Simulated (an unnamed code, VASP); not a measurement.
# Os: VASP beside the unnamed code

Contents of POSCAR:

```
Os
1.0
    2.5380071583      0.0000000000      0.0000000000
    0.0000000000      2.5380071583      0.0000000000
    0.0000000000      0.0000000000      2.5380071583
Os
1
Direct
    0.0000000000      0.0000000000      0.0000000000
```

Contents of INCAR.step1:

```
ALGO = Normal ; EDIFF = 1E-4
ENCUT = 600 ; GGA = PE
ISMEAR = 0 ; LASPH = True
LCHARG = False ; LREAL = False
LWAVE = True ; NELM = 60
PREC = Accurate ; SIGMA = 0.1
```

Contents of INCAR.step2:

```
ALGO = Normal ; EDIFF = 1E-6
EDIFFG = -0.01 ; ENCUT = 600
IBRION = 2 ; ISIF = 3
ISMEAR = 0 ; ISTART = 1
LASPH = True ; LCHARG = False
LMIXTAU = True ; LREAL = False
LWAVE = False ; METAGGA = R2SCAN
NELM = 60 ; NSW = 100
PREC = Accurate ; SIGMA = 0.1
```

KPOINTS

```
k-points
0
Gamma
  22 22 22
```

Input for the unnamed code:

```yaml
crystal:
  lattice:
    - [2.5380071583, 0.0, 0.0]
    - [0.0, 2.5380071583, 0.0]
    - [0.0, 0.0, 2.5380071583]
  atoms:
    - { symbol: Os, position: [0.0, 0.0, 0.0] }
basis:
  ecutwfc: 500
kpoints:
  mp_grid: { grid: [22, 22, 22] }
hamiltonian:
  xc: r2scan
scf:
  occupations: { method: gaussian, width: 0.1 }
output:
  forces: true
  stress: true
  eigenvalues: true
relax:
  adjacent_minimum: "off"
  f_tol: 0.01
  max_steps: 80
  cell: { stress_tol: 0.05 }
```

Alike in both runs: task relaxation of cell and atoms; functional r2SCAN; k mesh 22 × 22 × 22; occupations gaussian, width 0.1 eV; no spin polarisation.

```csv
,VASP,unnamed code
version,VASP 6.6.1,unnamed code
potentials or method,"VASP PAW PBE potentials, release 64 (Os)","scalar-relativistic, plane waves, PAW"
plane-wave cutoff (eV),600,500
valence electrons in the cell,8,16
```

```tsv
	VASP	unnamed code	unnamed code less VASP
gap on the k mesh at the Fermi level, each at its own relaxed structure (eV)	none	none	-
relaxed volume (Å³/atom)	16.40	16.37	-0.029
relaxed length of the cell vector where the two differ most in proportion (Å)	2.541	2.539	-0.0015
```

VASP's potentials were made for PBE, not for r2SCAN. A gap of «none» marks a metal or a gap that the smearing closes. VASP's potentials hold 8 valence electrons a cell and the unnamed code's 16, so a difference there can come from the potentials and not from the codes.

Spin-orbit coupling is off throughout.
